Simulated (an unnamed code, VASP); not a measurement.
**Al: VASP beside the unnamed code**

The input INCAR:

```
  ALGO = Normal
  DIPOL = 0.5 0.5 0.500
  EDIFF = 1E-7
  ENCUT = 520
  GGA = CA
  IDIPOL = 3
  ISIF = 2
  ISMEAR = -1
  LASPH = T
  LCHARG = T
  LDIPOL = T
  LELF = T
  LREAL = F
  LVACPOTAV = T
  LVHAR = T
  LWAVE = F
  NBANDS = 16
  NELM = 100
  PREC = Accurate
  SIGMA = 0.08
```

KPOINTS

```
k-points
0
Gamma
  14 10 1
```

The input POSCAR:

```
Al
1.0
    2.8165331402      0.0000000000      0.0000000000
    0.0000000000      3.9831793658      0.0000000000
    0.0000000000      0.0000000000     21.6331000000
Al
5
Direct
    0.0000000000      0.0000000000      0.3698044600
    0.5000000000      0.5000000000      0.4349022298
    0.0000000000      0.0000000000      0.5000000000
    0.5000000000      0.5000000000      0.5650977702
    0.0000000000      0.0000000000      0.6301955400
```

Input for the unnamed code:

```yaml
crystal:
  lattice:
    - [2.8165331402, 0.0, 0.0]
    - [0.0, 3.9831793658, 0.0]
    - [0.0, 0.0, 21.6331]
  atoms:
    - { symbol: Al, position: [0.0, 0.0, 0.36980446] }
    - { symbol: Al, position: [0.5, 0.5, 0.4349022298] }
    - { symbol: Al, position: [0.0, 0.0, 0.5] }
    - { symbol: Al, position: [0.5, 0.5, 0.5650977702] }
    - { symbol: Al, position: [0.0, 0.0, 0.63019554] }
kpoints:
  mp_grid: { grid: [14, 10, 1] }
scf:
  occupations: { method: fermi_dirac, width: 0.08 }
hamiltonian:
  xc: lda
  pseudopotentials: { kind: paw }
output:
  forces: true
  stress: true
  eigenvalues: true
  populations: true
efield:
  axis: 3
  amplitude: 0
  dipole_correction: true
```

Alike in both runs: task single point; functional LDA; k mesh 14 × 10 × 1; occupations fermi-dirac, width 0.08 eV; no spin polarisation.

```csv
,VASP,unnamed code
version,VASP 6.6.1,unnamed code
potentials or method,"VASP PAW LDA potentials, release 64 (Al)","PAW with the unnamed code's default frozen-core files, scalar-relativistic"
plane-wave cutoff (eV),520,420
valence electrons in the cell,15,15
```

|  | VASP | unnamed code | unnamed code less VASP |
| --- | --- | --- | --- |
| rms of the force components (eV/Å) | 0.091 | 0.092 | +0.0011 |

LDA's correlation is that of Perdew and Zunger in VASP and of Perdew and Wang (1992) in the unnamed code. Atom by atom the forces differ by 0.001 eV/Å (rms over components).

How long it took:

- unnamed code: 4.1 s of wall time on 2 threads of an Intel Xeon 6975P-C (Granite Rapids), started by `dft run input.yaml --threads 2 --pin off --max-ram 4096MiB --backend cpu --events-out ev --progress --plain --runs-dir out`.

Each run was timed once on a host shared with other jobs, which can slow it. A run may also have computed things that aren't shown. The unnamed code was a development build.
